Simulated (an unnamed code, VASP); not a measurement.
**One calculation of HfSi2, two programs**

```
Si Hf
1.0
     3.65979    0.00000    0.00000
     0.00000    3.68253    0.00000
     0.00000    0.00000   18.00790
Si Hf
8 4
Direct
  0.75000 0.00000 0.13883
  0.25000 0.00000 0.29719
  0.75000 0.50000 0.29765
  0.25000 0.50000 0.45602
  0.75000 0.50000 0.54398
  0.25000 0.50000 0.70235
  0.75000 0.00000 0.70281
  0.25000 0.00000 0.86117
  0.25000 0.50000 0.18030
  0.75000 0.00000 0.41454
  0.25000 0.00000 0.58546
  0.75000 0.50000 0.81970
```

Alike in both runs: task single point; functional PBE; k mesh 10 × 10 × 1; occupations gaussian, width 0.1 eV; no spin polarisation.

```csv
,VASP,unnamed code
version,VASP 6.6.1,unnamed code
potentials or method,"VASP PAW PBE potentials, release 64 (Si, Hf_pv)","scalar-relativistic, plane waves, PAW"
plane-wave cutoff (eV),520,420
valence electrons in the cell,72,136
```

```csv
,VASP,unnamed code,unnamed code less VASP
gap on the k mesh at the Fermi level (eV),none,none,-
rms of the force components (eV/Å),0.164,0.164,0.0000
```

A gap of «none» marks a metal or a gap that the smearing closes. VASP's potentials hold 72 valence electrons a cell and the unnamed code's 136, so a difference there can come from the potentials and not from the codes. The unnamed code's warnings: vacuum density over bound.

Neither program's run includes spin-orbit coupling.

Cost of the runs:

- unnamed code: 37 s of wall time on 1 thread of an Intel Xeon 6975P-C (Granite Rapids), started by `dft run input.yaml --threads 1 --pin off --max-ram 2560MiB --backend cpu --events-out ev --progress --plain --runs-dir out`.

Each time is that of a single run on a host shared with other jobs, which can slow it. A time includes anything else that the run computed. The unnamed code was a development build. These times show the scale of the cost.
